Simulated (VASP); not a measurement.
# Mg64O64F (a cell with a defect) in VASP: a series of runs

Runs on Mg64O64F (a cell with a defect). Level: PBE. Tasks: single point.

Program: VASP 6.6.1. These are calculated values, not measurements. Logs are shortened: lines on timing, memory, paths and dates and some standing lists are left out, and cuts for length are marked.

### Step 1. The cell of the first run

The cell holds a defect, 129 atoms: a = 12.033 Å, b = 12.033 Å, c = 12.033 Å, α = 60.00°, β = 60.00°, γ = 60.00°.

### Step 2. Single point, PBE

Contents of INCAR:

```
ALGO = Normal
EDIFF = 1E-6
ENCUT = 520
GGA = PE
ISIF = 2
ISMEAR = -1
LASPH = T
LCHARG = F
LREAL = Auto
LWAVE = F
NBANDS = 330
NELECT = 520.0
NELM = 80
PREC = Accurate
SIGMA = 0.01
```

Contents of KPOINTS:

```
k-points
0
Gamma
  1 1 1
```

Contents of POSCAR:

```
Mg64O64F
1.0
    0.0000000000      8.5087624600      8.5087624600
    8.5087624600      0.0000000000      8.5087624600
    8.5087624600      8.5087624600      0.0000000000
Mg O F
64 64 1
Direct
    0.0004199201     -0.0000846187     -0.0002100188
    0.0004155716     -0.0000798001      0.2497942574
   -0.0013505489      0.0043715523      0.4985444734
   -0.0013540747      0.0043664987      0.7483585927
    0.0004350221      0.2499741308     -0.0002428673
    0.0004896717      0.2502742919      0.2501011763
[... 121 lines left out ...]
    0.8736410888      0.8756644148      0.8755310229
    0.1875495417      0.6875462240      0.6874078960
```

Potentials or basis: VASP PAW PBE potentials, release 64 (Mg, O, F).

Launch:

```console
$ cat potpaw_PBE.64/Mg/POTCAR potpaw_PBE.64/O/POTCAR potpaw_PBE.64/F/POTCAR > POTCAR
$ mpirun -np 1 vasp_gam > vasp.out
```

OUTCAR:

```text
EDIFF = 1E-6
   ENCUT = 520
   GGA = PE
   ISIF = 2
   ISMEAR = -1
   LASPH = T
   LREAL = Auto
   NELECT = 520.0
   NELM = 80
   PREC = Accurate

 ion  position               nearest neighbor table
   1  0.000  1.000  1.000-  80 2.11  77 2.12  68 2.12 116 2.13 125 2.13 113 2.13  20 3.01  29 3.01
                            17 3.01   2 3.01   5 3.01   4 3.01  13 3.01  53 3.01  50 3.01  49 3.01
   2  0.000  1.000  0.250-  78 2.11  77 2.12  65 2.12 114 2.13 126 2.13 113 2.13  18 3.01  30 3.01
                            17 3.01   1 3.01   5 3.01  15 3.01   3 3.01  54 3.01  50 3.01  51 3.01
   3  0.999  0.004  0.499-  79 1.96 114 2.11  66 2.14 115 2.14 127 2.16  78 2.16  55 2.97   7 2.97
                             6 2.97  19 3.01   4 3.01  18 3.01  52 3.01  51 3.01   2 3.01  16 3.04
   4  0.999  0.004  0.748-  79 1.96 116 2.11  67 2.14 115 2.14 128 2.16  80 2.16  56 2.97   7 2.97
                             8 2.97  19 3.01   3 3.01  20 3.01  52 3.01  49 3.01   1 3.01  16 3.04
   5  0.000  0.250  1.000-  72 2.11  65 2.12  68 2.12 117 2.13 120 2.13 113 2.13  24 3.01  21 3.01
                            17 3.01   2 3.01   1 3.01   9 3.01  12 3.01  54 3.01  53 3.01  57 3.01
   6  0.000  0.250  0.250-  69 2.08  66 2.08 118 2.12 117 2.13 114 2.13  65 2.14   3 2.97   9 2.97
                            22 2.99  21 3.00  18 3.00  10 3.00   7 3.00  58 3.01  55 3.01   5 3.01
   7  1.000  0.250  0.500-  70 2.13 118 2.13 119 2.13 115 2.13  67 2.13  66 2.13   3 2.97   4 2.97
                            19 2.97  56 3.00  23 3.00  55 3.00  22 3.00   6 3.00   8 3.00  10 3.01
   8  0.000  0.250  0.749-  71 2.08  67 2.08 119 2.12 120 2.13 116 2.13  68 2.14   4 2.97  12 2.97
                            23 2.99  24 3.00  20 3.00  11 3.00   7 3.00  60 3.01  56 3.01   5 3.01
   9  0.999  0.499  0.004-  76 1.96 117 2.11 121 2.14  69 2.14 124 2.16  72 2.16  10 2.97  58 2.97
                             6 2.97  13 3.01  25 3.01  61 3.01  21 3.01   5 3.01  57 3.01  16 3.04
  10  1.000  0.500  0.250- 118 2.13 122 2.13  70 2.13 121 2.13  73 2.13  69 2.13  13 2.97  25 2.97
                             9 2.97   6 3.00  58 3.00  14 3.00  26 3.00  62 3.00  22 3.00  11 3.01
  11  1.000  0.500  0.500- 119 2.13 122 2.13  70 2.13  74 2.13 123 2.13  71 2.13  27 2.97  15 2.97
                            12 2.97  60 3.00  26 3.00  14 3.00   8 3.00  63 3.00  23 3.00  10 3.01
  12  0.999  0.499  0.748-  75 1.96 120 2.11 123 2.14  71 2.14 124 2.16  72 2.16  11 2.97  60 2.97
                             8 2.97  27 3.01  15 3.01  64 3.01  24 3.01  57 3.01   5 3.01  28 3.04
  13  0.999  0.748  0.004-  76 1.96 125 2.11 121 2.14  73 2.14  80 2.16 128 2.16  14 2.97  10 2.97
                            62 2.97   9 3.01  25 3.01  61 3.01  29 3.01  49 3.01   1 3.01  32 3.04
  14  0.000  0.749  0.250-  73 2.08  74 2.08 122 2.12 125 2.13 126 2.13  77 2.14  15 2.97  13 2.97
                            26 2.99  29 3.00  30 3.00  10 3.00  11 3.00  62 3.01  63 3.01   1 3.01
  15  0.999  0.748  0.499-  75 1.96 126 2.11 123 2.14  74 2.14  78 2.16 127 2.16  14 2.97  11 2.97
                            63 2.97  12 3.01  27 3.01  64 3.01  30 3.01  51 3.01   2 3.01  31 3.04
[... 160 lines left out ...]
 127  0.874  0.876  0.625-  16 2.10  51 2.11  64 2.13  52 2.13   3 2.16  15 2.16
 128  0.874  0.876  0.876-  16 2.10  49 2.11  61 2.13  52 2.13   4 2.16  13 2.16
 129  0.188  0.688  0.687-  28 1.90  16 1.90  32 1.90  31 1.90

  LATTYP: Found a face centered cubic cell.
 ALAT       =    17.0175249200

  Lattice vectors:

 A1 = (   0.0000000000,   8.5087624600,   8.5087624600)
 A2 = (   8.5087624600,   0.0000000000,   8.5087624600)
 A3 = (   8.5087624600,   8.5087624600,   0.0000000000)

Analysis of symmetry for initial positions (statically):
=====================================================================
 Subroutine PRICEL returns:
 Original cell was already a primitive cell.

 Routine SETGRP: Setting up the symmetry group for a
 face centered cubic supercell.

 Subroutine GETGRP returns: Found  1 space group operations
 (whereof  1 operations were pure point group operations)
 out of a pool of 48 trial point group operations.

The static configuration has the point symmetry C_1 .

Analysis of symmetry for dynamics (positions and initial velocities):
=====================================================================
 Subroutine PRICEL returns:
 Original cell was already a primitive cell.

 Routine SETGRP: Setting up the symmetry group for a
 face centered cubic supercell.

 Subroutine GETGRP returns: Found  1 space group operations
 (whereof  1 operations were pure point group operations)
 out of a pool of 48 trial point group operations.

The dynamic configuration has the point symmetry C_1 .

 Subroutine INISYM returns: Found  1 space group operations
 (whereof  1 operations are pure point group operations),
 and found     1 'primitive' translations

----------------------------------------------------------------------------------------

                                     Primitive cell

  volume of cell :    1232.0524

  direct lattice vectors                    reciprocal lattice vectors
     0.000000000  8.508762460  8.508762460    -0.058762952  0.058762952  0.058762952
     8.508762460  0.000000000  8.508762460     0.058762952 -0.058762952  0.058762952
     8.508762460  8.508762460  0.000000000     0.058762952  0.058762952 -0.058762952

  length of vectors
    12.033207270 12.033207270 12.033207270     0.101780418  0.101780418  0.101780418

  position of ions in fractional coordinates (direct lattice)
     0.000419920  0.999915381  0.999789981
     0.000415572  0.999920200  0.249794257
     0.998649451  0.004371552  0.498544473
     0.998645925  0.004366499  0.748358593
     0.000435022  0.249974131  0.999757133
     0.000489672  0.250274292  0.250101176
[... 121 lines left out ...]
     0.873641089  0.875664415  0.875531023
     0.187549542  0.687546224  0.687407896

  ion indices of the primitive-cell ions
   primitive index   ion index
                 1           1
                 2           2
                 3           3
                 4           4
                 5           5
                 6           6
[... 19 lines left out ...]
                26          26
                27          27
   k-points           NKPTS =      1   k-points in BZ     NKDIM =      1   number of bands    NBANDS=    330
   number of dos      NEDOS =    301   number of ions     NIONS =    129
   total plane-waves  NPLWV = 729000
   dimension x,y,z NGX =    90 NGY =   90 NGZ =   90
   dimension x,y,z NGXF=   180 NGYF=  180 NGZF=  180
   ions per type =              64  64   1
   NGX,Y,Z   is equivalent  to a cutoff of  12.43, 12.43, 12.43 a.u.
   NGXF,Y,Z  is equivalent  to a cutoff of  24.87, 24.87, 24.87 a.u.
 SYSTEM =  unknown system
   PREC   = accura    normal or accurate (medium, high low for compatibility)
   ISTART =      0    job   : 0-new  1-cont  2-samecut
   ICHARG =      2    charge: 1-file 2-atom 10-const
   ISPIN  =      1    spin polarized calculation?
   LNONCOLLINEAR =      F non collinear calculations
   LSORBIT =      F    spin-orbit coupling
   LASPH  =      T    aspherical Exc in radial PAW
   ENCUT  =  520.0 eV  38.22 Ry    6.18 a.u.  22.37 22.37 22.37*2*pi/ulx,y,z
   NELM   =     80;   NELMIN=  2; NELMDL= -5     # of ELM steps
   EDIFF  = 0.1E-05   stopping-criterion for ELM
   LREAL  =      T    real-space projection
   EDIFFG = 0.1E-04   stopping-criterion for IOM
   NSW    =      0    number of steps for IOM
   IBRION =     -1    ionic relax: 0-MD 1-quasi-New 2-CG
   NFREE  =      0    steps in history (QN), initial steepest desc. (CG)
   ISIF   =      2    stress and relaxation
   ISYM   =      2    0-nonsym 1-usesym 2-fastsym
   POTIM  = 0.5000    time-step for ionic-motion
   TEBEG  =    0.0;   TEEND  =   0.0 temperature during run
   PSTRESS=    0.0 pullay stress
   NELECT =     520.0000    total number of electrons
   NUPDOWN=      -1.0000    fix difference up-down
   EMIN   =  10.00;   EMAX   =-10.00  energy-range for DOS
   EFERMI =   0.00;   METHOD = LEGACY
   ISMEAR =    -1;   SIGMA  =   0.01  broadening in eV -4-tet -1-fermi 0-gaus
   EFERMI_NEDOS =   21; number of points for ismear=-14 and -15
   IALGO  =     38    algorithm
   IMIX   =      4    mixing-type and parameters
     AMIX     =   0.40;   BMIX     =  1.00
     AMIX_MAG =   1.60;   BMIX_MAG =  1.00
  volume/ion in A,a.u.               =       9.55        64.45
  Fermi-wavevector in a.u.,A,eV,Ry     =   1.228003  2.320590 20.517479  1.507992
  Thomas-Fermi vector in A             =   2.362945
   LORBIT       =      0    0 simple, 1 ext, 2 COOP (PROOUT), +10 PAW based schemes
   GGA     = PE    functional components
   LHFCALC =     F    Hartree Fock is set to
   AEXX    =    0.0000 exact exchange contribution
   IVDW    =     0    specifies the selected vdW correction
   LEPSILON=     F    determine dielectric tensor
   LRPA    =     F    only Hartree local field effects (RPA)
 non-spin polarized calculation
  energy-cutoff  :      520.00
  volume of cell :     1232.05
 maximum number of plane-waves:     16612
 NGX is ok and might be reduce to    90

 number of electron     519.9999796 magnetization

 Free energy of the ion-electron system (eV)
  ---------------------------------------------------
  ext. energy  EPLUGINS =         0.00000000
  ---------------------------------------------------
  free energy    TOTEN  =      -757.03948037 eV

  energy without entropy =     -757.03948037  energy(sigma->0) =     -757.03948037

 E-fermi :   4.0343     XC(G=0): -10.9742

 val. band max:        3.7417522437   @ k =   0.0000   0.0000   0.0000
 cond. band min:       7.4801317531   @ k =   0.0000   0.0000   0.0000
 fundamental gap:      3.7383795093
 Fermi energy:         4.0343013641

 k-point     1 :       0.0000    0.0000    0.0000
  band No.  band energies     occupation
      1     -19.6466      2.00000
      2     -14.1366      2.00000
      3     -13.6069      2.00000
      4     -13.6069      2.00000
      5     -13.6066      2.00000
      6     -13.6004      2.00000
[... 264 lines left out ...]
    271      10.7106      0.00000
    272      10.7110      0.00000
 [bands above 272 left out]

------------------------ aborting loop because EDIFF is reached ----------------------------------------

  FORCE on cell =-STRESS in cart. coord.  units (eV):
  Direction    XX          YY          ZZ          XY          YZ          ZX
  --------------------------------------------------------------------------------------
  -------------------------------------------------------------------------------------
  Total       19.7305185     19.7289293     19.6073563     -0.0059732     -0.0057202     -0.0050896
  in kB       25.6578278     25.6557611     25.4976661     -0.0077676     -0.0074386     -0.0066186
  external PRESSURE =      25.6037517 kB  Pullay stress =       0.0000000 kB

 VOLUME and BASIS-vectors are now :
 -----------------------------------------------------------------------------
  energy-cutoff  :      520.00
  volume of cell :     1232.05
      direct lattice vectors                 reciprocal lattice vectors
     0.000000000  8.508762460  8.508762460    -0.058762952  0.058762952  0.058762952
     8.508762460  0.000000000  8.508762460     0.058762952 -0.058762952  0.058762952
     8.508762460  8.508762460  0.000000000     0.058762952  0.058762952 -0.058762952

 POSITION                                       TOTAL-FORCE (eV/Angst)
 -----------------------------------------------------------------------------------
     17.01502      8.51055      8.51162        -0.000942      0.002467      0.002990
     10.63352      2.12898      8.51162        -0.002848      0.001273      0.003739
      4.27919     12.73927      8.53447         0.000093      0.007812     -0.000096
      6.40476     14.86485      8.53439        -0.007654     -0.000927      0.001994
     10.63367      8.51040      2.13067        -0.003189      0.003774      0.000351
      4.25758      2.13222      2.13369         0.000098      0.004141      0.003193
[... 121 lines left out ...]
     14.90051     14.88329     14.88443         0.007928     -0.000562      0.000686
     11.69916      7.44480      7.44598        -0.001240     -0.001663      0.001933
 -----------------------------------------------------------------------------------
    total drift:                               -0.012631     -0.010894     -0.018769

  FREE ENERGIE OF THE ION-ELECTRON SYSTEM (eV)
  ---------------------------------------------------
  free  energy   TOTEN  =      -757.0394803733 eV

  energy  without entropy=     -757.0394803733  energy(sigma->0) =     -757.03948037
```

Run time: 40 min. Hardware: 1 thread of Intel Xeon 8259CL, shared host; peak memory 1.4 GiB.

What came out:

```
Free energy   : -757.0395 eV
Largest force : 0.018 eV/Å
```

Forces on the atoms (eV/Å):
```
Mg  -0.001  0.002  0.003
Mg  -0.003  0.001  0.004
Mg   0.000  0.008  0.000
Mg  -0.008 -0.001  0.002
Mg  -0.003  0.004  0.000
Mg   0.000  0.004  0.003
Mg  -0.002  0.002 -0.002
Mg  -0.005  0.000  0.004
Mg   0.000  0.001  0.006
Mg  -0.002 -0.002  0.003
Mg   0.003  0.003  0.002
Mg  -0.001 -0.001  0.007
Mg  -0.007  0.002  0.000
Mg  -0.004  0.004  0.000
Mg  -0.001  0.008 -0.001
Mg  -0.009  0.010  0.008
Mg   0.001 -0.001 -0.001
Mg   0.003  0.002 -0.002
Mg   0.002 -0.001 -0.007
Mg  -0.002 -0.003 -0.002
Mg   0.003 -0.002  0.001
Mg   0.000 -0.005 -0.005
Mg   0.004  0.000 -0.004
Mg   0.001 -0.004  0.002
Mg   0.002 -0.008  0.000
Mg   0.004 -0.004  0.000
Mg   0.008 -0.001  0.000
Mg   0.009 -0.008  0.008
Mg  -0.002 -0.003 -0.003
Mg   0.002  0.002 -0.004
Mg   0.010  0.010 -0.008
Mg  -0.011 -0.011 -0.009
Mg   0.001  0.001  0.001
Mg  -0.004 -0.004 -0.001
Mg   0.003  0.003  0.000
Mg  -0.001  0.000  0.001
Mg  -0.002 -0.002 -0.004
Mg  -0.001  0.002  0.001
Mg   0.001  0.004 -0.003
Mg   0.002 -0.002  0.002
Mg   0.003 -0.001  0.003
Mg   0.001 -0.003  0.004
Mg   0.008  0.001  0.000
Mg  -0.001 -0.008  0.002
Mg   0.000  0.001 -0.001
Mg   0.002  0.003 -0.002
Mg  -0.001  0.002 -0.007
Mg  -0.003 -0.003 -0.002
Mg  -0.002 -0.003 -0.004
Mg   0.002 -0.001  0.001
Mg   0.004  0.001 -0.003
Mg  -0.002  0.002  0.003
Mg   0.002  0.002 -0.001
Mg   0.000  0.000  0.002
Mg   0.003  0.004  0.000
Mg  -0.004 -0.005  0.000
Mg   0.004 -0.003  0.000
Mg   0.004  0.000  0.004
Mg   0.002 -0.002 -0.002
Mg   0.000 -0.005  0.004
Mg  -0.002  0.003  0.002
Mg  -0.005  0.000 -0.004
Mg   0.000  0.004 -0.005
Mg  -0.004  0.001  0.002
O    0.002 -0.001 -0.002
O    0.000  0.004  0.000
O    0.000  0.006  0.000
O    0.001  0.001  0.002
O   -0.001  0.001  0.004
O   -0.006  0.002  0.001
O    0.000  0.001 -0.001
O   -0.004  0.000 -0.007
O    0.001  0.001  0.005
O   -0.001 -0.002  0.000
O    0.008  0.008  0.006
O   -0.004 -0.004  0.006
O    0.000  0.002  0.000
O   -0.004 -0.008 -0.001
O   -0.005  0.008 -0.004
O    0.006 -0.001 -0.002
O    0.004  0.001  0.001
O    0.001 -0.004  0.002
O    0.002  0.000  0.000
O    0.000 -0.004 -0.001
O    0.000  0.002 -0.004
O    0.002  0.000 -0.001
O   -0.007  0.000 -0.005
O    0.000  0.008  0.001
O    0.001  0.000  0.000
O   -0.008 -0.004 -0.001
O    0.008 -0.005 -0.004
O   -0.002  0.006 -0.001
O   -0.001 -0.001 -0.003
O    0.000  0.000  0.008
O   -0.001 -0.001  0.006
O    0.001  0.002  0.002
O    0.002  0.002  0.003
O   -0.001 -0.001  0.006
O   -0.002 -0.002  0.002
O    0.000  0.001  0.003
O    0.000  0.005  0.000
O   -0.005 -0.001  0.000
O    0.004  0.000 -0.001
O   -0.005  0.002  0.000
O   -0.002  0.001 -0.002
O    0.004 -0.001  0.000
O    0.006  0.000  0.001
O    0.000  0.001  0.002
O    0.001  0.003  0.001
O   -0.004  0.001  0.002
O    0.000  0.002  0.000
O   -0.004  0.000 -0.001
O    0.005  0.001  0.000
O   -0.001 -0.005  0.001
O    0.000  0.004 -0.001
O    0.001 -0.004  0.000
O   -0.001 -0.001 -0.004
O   -0.005 -0.005 -0.002
O    0.002  0.002 -0.008
O    0.000  0.000  0.001
O    0.001 -0.001  0.003
O    0.002 -0.007  0.001
O    0.001  0.000  0.000
O    0.001 -0.005 -0.007
O    0.002  0.000 -0.004
O    0.000  0.002 -0.001
O    0.000 -0.007 -0.005
O    0.008 -0.001  0.001
F   -0.001 -0.002  0.002
```

Caveat: the k points lie up to 0.64 Å⁻¹ apart; the cell carries a net charge on a neutralising background, which shifts energy and pressure; the cell is charged against a uniform background, so pressure and absolute levels hang on convention.

(Part 1 of 3 ends here.)
